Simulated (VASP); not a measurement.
# Si (Fd-3m) in VASP: further runs

Runs on Si. Level: LDA. Tasks: single point.

Program: VASP 6.6.1. These are calculated values, not measurements. Logs are shortened: lines on timing, memory, paths and dates and some standing lists are left out, and cuts for length are marked.

## (1) The cell of the first run

The structure is cubic, space group Fd-3m (No. 227). Conventional cell: a = 5.444 Å, b = 5.444 Å, c = 5.444 Å, α = 90.00°, β = 90.00°, γ = 90.00°. Si (site symmetry -43m) has 4 Si at 2.36 Å within 3.1 Å.

## (2) Single point, LDA

File INCAR:

```
PREC = Accurate ; ENCUT = 500
EDIFF = 1E-6 ; ISMEAR = -1
SIGMA = 0.02 ; LREAL = F
LASPH = T ; NELM = 120
ALGO = Normal ; ISIF = 2
LWAVE = F ; LCHARG = F
GGA = CA ; NBANDS = 11
GGA_COMPAT = F
```

File KPOINTS:

```
regular mesh
0
Gamma
  13 13 13
```

File POSCAR:

```
Si
1.0
    0.0000000000      2.7218511865      2.7218511865
    2.7218511865      0.0000000000      2.7218511865
    2.7218511865      2.7218511865      0.0000000000
Si
2
Direct
    0.2500000000      0.2500000000      0.2500000000
    0.0000000000      0.0000000000      0.0000000000
```

Potentials or basis: VASP PAW LDA potentials, release 64 (Si).

Launch:

```
cat potpaw_LDA.64/Si/POTCAR > POTCAR
mpirun -np 1 vasp_std > vasp.out
```

OUTCAR:

```text
PREC = Accurate
   ENCUT = 500
   EDIFF = 1E-6
   ISMEAR = -1
   LREAL = F
   LASPH = T
   NELM = 120
   ISIF = 2
   GGA = CA

 ion  position               nearest neighbor table
   1  0.250  0.250  0.250-   2 2.36   2 2.36   2 2.36   2 2.36
   2  0.000  0.000  0.000-   1 2.36   1 2.36   1 2.36   1 2.36

  LATTYP: Found a face centered cubic cell.
 ALAT       =     5.4437023730

  Lattice vectors:

 A1 = (   0.0000000000,   2.7218511865,   2.7218511865)
 A2 = (   2.7218511865,   0.0000000000,   2.7218511865)
 A3 = (   2.7218511865,   2.7218511865,   0.0000000000)

Analysis of symmetry for initial positions (statically):
=====================================================================
 Subroutine PRICEL returns:
 Original cell was already a primitive cell.

 Routine SETGRP: Setting up the symmetry group for a
 face centered cubic supercell.

 Subroutine GETGRP returns: Found 48 space group operations
 (whereof 24 operations were pure point group operations)
 out of a pool of 48 trial point group operations.

The static configuration has the point symmetry T_d .
 The point group associated with its full space group is O_h .

Analysis of symmetry for dynamics (positions and initial velocities):
=====================================================================
 Subroutine PRICEL returns:
 Original cell was already a primitive cell.

 Routine SETGRP: Setting up the symmetry group for a
 face centered cubic supercell.

 Subroutine GETGRP returns: Found 48 space group operations
 (whereof 24 operations were pure point group operations)
 out of a pool of 48 trial point group operations.

The dynamic configuration has the point symmetry T_d .
 The point group associated with its full space group is O_h .

 Subroutine INISYM returns: Found 48 space group operations
 (whereof 24 operations are pure point group operations),
 and found     1 'primitive' translations

----------------------------------------------------------------------------------------

                                     Primitive cell

  volume of cell :      40.3295

  direct lattice vectors                    reciprocal lattice vectors
     0.000000000  2.721851186  2.721851186    -0.183698507  0.183698507  0.183698507
     2.721851186  0.000000000  2.721851186     0.183698507 -0.183698507  0.183698507
     2.721851186  2.721851186  0.000000000     0.183698507  0.183698507 -0.183698507

  length of vectors
     3.849278863  3.849278863  3.849278863     0.318175148  0.318175148  0.318175148

  position of ions in fractional coordinates (direct lattice)
     0.250000000  0.250000000  0.250000000
     0.000000000  0.000000000  0.000000000

  ion indices of the primitive-cell ions
   primitive index   ion index
                 1           1
                 2           2

----------------------------------------------------------------------------------------

 KPOINTS: regular mesh

Automatic generation of k-mesh.
 Grid dimensions read from file:
 generate k-points for:   13   13   13

 Generating k-lattice:

  Cartesian coordinates                     Fractional coordinates (reciprocal lattice)
    -0.014130654  0.014130654  0.014130654     0.076923077  0.000000000  0.000000000
     0.014130654 -0.014130654  0.014130654     0.000000000  0.076923077  0.000000000
     0.014130654  0.014130654 -0.014130654     0.000000000  0.000000000  0.076923077

  Length of vectors
     0.024475011  0.024475011  0.024475011

  Shift w.r.t. Gamma in fractional coordinates (k-lattice)
     0.000000000  0.000000000  0.000000000

 Subroutine IBZKPT returns following result:
 ===========================================

 Found     84 irreducible k-points:

 Following reciprocal coordinates:
            Coordinates               Weight
  0.000000  0.000000  0.000000      1.000000
  0.076923  0.000000  0.000000      8.000000
  0.153846  0.000000  0.000000      8.000000
  0.230769  0.000000  0.000000      8.000000
  0.307692  0.000000  0.000000      8.000000
  0.384615  0.000000  0.000000      8.000000
[... 16 lines left out ...]
  0.384615  0.153846  0.000000     24.000000
  0.461538  0.153846  0.000000     24.000000
 [... further k-points ...]
   k-points           NKPTS =     84   k-points in BZ     NKDIM =     84   number of bands    NBANDS=     11
   number of dos      NEDOS =    301   number of ions     NIONS =      2
   total plane-waves  NPLWV =  21952
   dimension x,y,z NGX =    28 NGY =   28 NGZ =   28
   dimension x,y,z NGXF=    56 NGYF=   56 NGZF=   56
   ions per type =               2
   NGX,Y,Z   is equivalent  to a cutoff of  12.09, 12.09, 12.09 a.u.
   NGXF,Y,Z  is equivalent  to a cutoff of  24.19, 24.19, 24.19 a.u.
 SYSTEM =  unknown system
   PREC   = accura    normal or accurate (medium, high low for compatibility)
   ISTART =      0    job   : 0-new  1-cont  2-samecut
   ICHARG =      2    charge: 1-file 2-atom 10-const
   ISPIN  =      1    spin polarized calculation?
   LNONCOLLINEAR =      F non collinear calculations
   LSORBIT =      F    spin-orbit coupling
   LASPH  =      T    aspherical Exc in radial PAW
   ENCUT  =  500.0 eV  36.75 Ry    6.06 a.u.   7.02  7.02  7.02*2*pi/ulx,y,z
   NELM   =    120;   NELMIN=  2; NELMDL= -5     # of ELM steps
   EDIFF  = 0.1E-05   stopping-criterion for ELM
   LREAL  =      F    real-space projection
   EDIFFG = 0.1E-04   stopping-criterion for IOM
   NSW    =      0    number of steps for IOM
   IBRION =     -1    ionic relax: 0-MD 1-quasi-New 2-CG
   NFREE  =      0    steps in history (QN), initial steepest desc. (CG)
   ISIF   =      2    stress and relaxation
   ISYM   =      2    0-nonsym 1-usesym 2-fastsym
   POTIM  = 0.5000    time-step for ionic-motion
   TEBEG  =    0.0;   TEEND  =   0.0 temperature during run
   PSTRESS=    0.0 pullay stress
   NELECT =       8.0000    total number of electrons
   NUPDOWN=      -1.0000    fix difference up-down
   EMIN   =  10.00;   EMAX   =-10.00  energy-range for DOS
   EFERMI =   0.00;   METHOD = LEGACY
   ISMEAR =    -1;   SIGMA  =   0.02  broadening in eV -4-tet -1-fermi 0-gaus
   EFERMI_NEDOS =   21; number of points for ismear=-14 and -15
   IALGO  =     38    algorithm
   IMIX   =      4    mixing-type and parameters
     AMIX     =   0.40;   BMIX     =  1.00
     AMIX_MAG =   1.60;   BMIX_MAG =  1.00
  volume/ion in A,a.u.               =      20.16       136.08
  Fermi-wavevector in a.u.,A,eV,Ry     =   0.954766  1.804247 12.402783  0.911579
  Thomas-Fermi vector in A             =   2.083543
   LORBIT       =      0    0 simple, 1 ext, 2 COOP (PROOUT), +10 PAW based schemes
   GGA     = CA    functional components
   LHFCALC =     F    Hartree Fock is set to
   AEXX    =    0.0000 exact exchange contribution
   IVDW    =     0    specifies the selected vdW correction
   LEPSILON=     F    determine dielectric tensor
   LRPA    =     F    only Hartree local field effects (RPA)
 non-spin polarized calculation
  energy-cutoff  :      500.00
  volume of cell :       40.33
 maximum number of plane-waves:      1036
   NGX = 13   NGY = 13   NGZ = 13

 number of electron       8.0000001 magnetization

 Free energy of the ion-electron system (eV)
  ---------------------------------------------------
  ext. energy  EPLUGINS =         0.00000000
  ---------------------------------------------------
  free energy    TOTEN  =       -11.91389856 eV

  energy without entropy =      -11.91389855  energy(sigma->0) =      -11.91389856

 E-fermi :   5.9394     XC(G=0):  -9.5789

 val. band max:        5.6966244740   @ k =   0.0000   0.0000   0.0000
 cond. band min:       6.2061467584   @ k =   0.3846   0.3846   0.0000
 fundamental gap:      0.5095222845
 Fermi energy:         5.9393591613

 k-point     1 :       0.0000    0.0000    0.0000
  band No.  band energies     occupation
      1      -6.2118      2.00000
      2       5.6966      1.99999
      3       5.6966      1.99999
      4       5.6966      1.99999
      5       8.2177      0.00000
      6       8.2177      0.00000
      7       8.2177      0.00000
      8       8.8238      0.00000
      9      13.3438      0.00000
     10      13.4204      0.00000
     11      13.4204      0.00000

 k-point     2 :       0.0769    0.0000    0.0000
  band No.  band energies     occupation
      1      -6.1347      2.00000
      2       4.9334      2.00000
      3       5.5729      2.00000
      4       5.5729      2.00000
      5       8.2361      0.00000
      6       8.3990      0.00000
      7       8.3990      0.00000
      8       9.4275      0.00000
      9      13.1734      0.00000
     10      13.1734      0.00000
     11      13.6818      0.00000

 k-point     3 :       0.1538    0.0000    0.0000
  band No.  band energies     occupation
      1      -5.9053      2.00000
      2       3.5475      2.00000
      3       5.2988      2.00000
      4       5.2988      2.00000
      5       7.9861      0.00000
      6       8.7937      0.00000
      7       8.7937      0.00000
      8      10.7251      0.00000
      9      12.7970      0.00000
     10      12.7970      0.00000
     11      14.4175      0.00000

 k-point     4 :       0.2308    0.0000    0.0000
  band No.  band energies     occupation
      1      -5.5311      2.00000
      2       2.1137      2.00000
      3       5.0084      2.00000
      4       5.0084      2.00000
      5       7.6733      0.00000
      6       9.1127      0.00000
      7       9.1127      0.00000
      8      12.0811      0.00000
      9      12.7726      0.00000
     10      12.7726      0.00000
     11      14.5146      0.00000
[... 239 lines left out ...]
 k-point    22 :       0.3077    0.1538    0.0000
  band No.  band energies     occupation
      1      -5.1053      2.00000
      2       1.6182      2.00000
      3       3.9371      2.00000
      4       4.0791      2.00000
      5       7.6468      0.00000
      6       9.5983      0.00000
      7      10.1140      0.00000
      8      10.5440      0.00000
      9      14.1250      0.00000
     10      14.4104      0.00000
     11      15.7851      0.00000

 k-point    23 :       0.3846    0.1538    0.0000
  band No.  band energies     occupation
      1      -4.5721      2.00000
      2       0.4243      2.00000
      3       3.5358      2.00000
      4       3.9609      2.00000
      5       7.7043      0.00000
      6       9.6853      0.00000
      7      10.4488      0.00000
      8      10.5251      0.00000
      9      15.2790      0.00000
     10      15.2871      0.00000
     11      15.7083      0.00000

 k-point    24 :       0.4615    0.1538    0.0000
  band No.  band energies     occupation
      1      -3.9973      2.00000
      2      -0.5828      2.00000
      3       3.1987      2.00000
      4       3.9582      2.00000
      5       7.6939      0.00000
      6       9.5523      0.00000
      7      10.2134      0.00000
      8      11.6435      0.00000
      9      14.9897      0.00000
     10      16.4232      0.00000
     11      17.0379      0.00000

 [... further k-points ...]

------------------------ aborting loop because EDIFF is reached ----------------------------------------

  FORCE on cell =-STRESS in cart. coord.  units (eV):
  Direction    XX          YY          ZZ          XY          YZ          ZX
  --------------------------------------------------------------------------------------
  -------------------------------------------------------------------------------------
  Total       -0.5245694     -0.5245694     -0.5245694      0.0000000      0.0000000     -0.0000000
  in kB      -20.8396512    -20.8396512    -20.8396512      0.0000000      0.0000000     -0.0000000
  external PRESSURE =     -20.8396512 kB  Pullay stress =       0.0000000 kB

 VOLUME and BASIS-vectors are now :
 -----------------------------------------------------------------------------
  energy-cutoff  :      500.00
  volume of cell :       40.33
      direct lattice vectors                 reciprocal lattice vectors
     0.000000000  2.721851186  2.721851186    -0.183698507  0.183698507  0.183698507
     2.721851186  0.000000000  2.721851186     0.183698507 -0.183698507  0.183698507
     2.721851186  2.721851186  0.000000000     0.183698507  0.183698507 -0.183698507

 POSITION                                       TOTAL-FORCE (eV/Angst)
 -----------------------------------------------------------------------------------
      1.36093      1.36093      1.36093         0.000000     -0.000000     -0.000000
      0.00000      0.00000      0.00000        -0.000000      0.000000      0.000000
 -----------------------------------------------------------------------------------
    total drift:                                0.000000      0.000000     -0.000000

  FREE ENERGIE OF THE ION-ELECTRON SYSTEM (eV)
  ---------------------------------------------------
  free  energy   TOTEN  =       -11.9138985627 eV

  energy  without entropy=      -11.9138985542  energy(sigma->0) =      -11.91389856
```

Wall time 27 s (1 thread of Intel Xeon (Emerald Rapids), shared host); peak memory 0.15 GiB.

Results:

| Property | Result |
| --- | --- |
| Free energy | -11.9139 eV |
| Pressure | -2.1 GPa |
| Band gap on the k mesh | 0.51 eV (least direct gap 2.52 eV) |

Caveat: an odd mesh through Γ misses points on the zone boundary, where band edges can lie.

[end of part 1 of 2]
